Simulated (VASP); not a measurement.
A run of VASP 6.6.1 is set up as follows.

The input INCAR:

```
PREC = Accurate
ENCUT = 500
EDIFF = 1E-6
ISMEAR = -1
SIGMA = 0.1
LREAL = F
LASPH = T
NELM = 120
ALGO = Normal
ISIF = 2
LWAVE = F
LCHARG = F
GGA = PE
NBANDS = 34
GGA_COMPAT = F
```

File KPOINTS:

```
regular mesh
0
Gamma
  5 5 5
```

File POSCAR:

```
ScRu3
1.0
    3.9743900000      0.0000000000      0.0000000000
    0.0000000000      3.9743900000      0.0000000000
    0.0000000000      0.0000000000      3.9743900000
Ru Sc
3 1
Direct
    0.0000000000      0.5000000000      0.5000000000
    0.5000000000      0.0000000000      0.5000000000
    0.5000000000      0.5000000000      0.0000000000
    0.0000000000      0.0000000000      0.0000000000
```

Potentials or basis: VASP PAW PBE potentials, release 64 (Ru_pv, Sc_sv).

Command:

```bash
$ cat potpaw_PBE.64/Ru_pv/POTCAR potpaw_PBE.64/Sc_sv/POTCAR > POTCAR
$ mpirun -np 1 vasp_std > vasp.out
```

Problem. What does it give for the pressure?

Solution. -6.4 GPa.

Problem. What does it give for the band gap on the k mesh?

Solution. Zero (an odd number of electrons rules out a gap without spin polarisation).

Caveat: the cell stands under tension.

Time and hardware: the PBE single point behind this (4 atoms in its input) took 24 s of wall time on one MPI rank of Intel Xeon 8481C. The host was shared with other jobs, which can slow a run.
